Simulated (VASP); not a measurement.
A run of VASP 6.6.1 is set up as follows.

File INCAR:

```
SYSTEM = HgSe2
ALGO = Normal
EDIFF = 1E-6
ENCUT = 500
GGA = PE
GGA_COMPAT = .False.
ISIF = 2
ISMEAR = 0
LASPH = .True.
LCHARG = .False.
LREAL = .False.
LWAVE = .False.
NBANDS = 19
NELM = 120
PREC = Accurate
SIGMA = 0.1
```

KPOINTS

```
k-points
0
Gamma
  6 6 4
  0 0 0
```

File POSCAR:

```
HgSe2
1.0
    4.2641547348      0.0000000000      0.0000000000
   -2.1320773674      3.6928663260      0.0000000000
    0.0000000000      0.0000000000      4.6041537834
Hg Se
1 2
Direct
    0.0000000000      0.0000000000      0.0000000000
    0.3333333333      0.6666666667      0.5000000000
    0.6666666667      0.3333333333      0.5000000000
```

Potentials or basis: VASP PAW PBE potentials, release 64 (Hg, Se).

Command:

```console
$ cat potpaw_PBE.64/Hg/POTCAR potpaw_PBE.64/Se/POTCAR > POTCAR
$ mpirun -np 1 vasp_std > vasp.out
```

Question: Estimate the band gap on the k mesh.

Answer: Zero (bands 12 and 13 overlap by 0.94 eV).

Question: Estimate the pressure.

Answer: 10.6 GPa.

Stress tensor (GPa, compression positive):
```
14.24  0.00  0.00
 0.00 14.24  0.00
 0.00  0.00  3.36
```

Caveat: the stress differs along the axes, from 3 to 14 GPa; spin-orbit coupling is left out, which moves the levels of the heavy elements.

Cost: the PBE single point behind this (3 atoms in its input) took 23 s of wall time on one MPI rank of Intel Xeon (Emerald Rapids). The host was shared with other jobs.
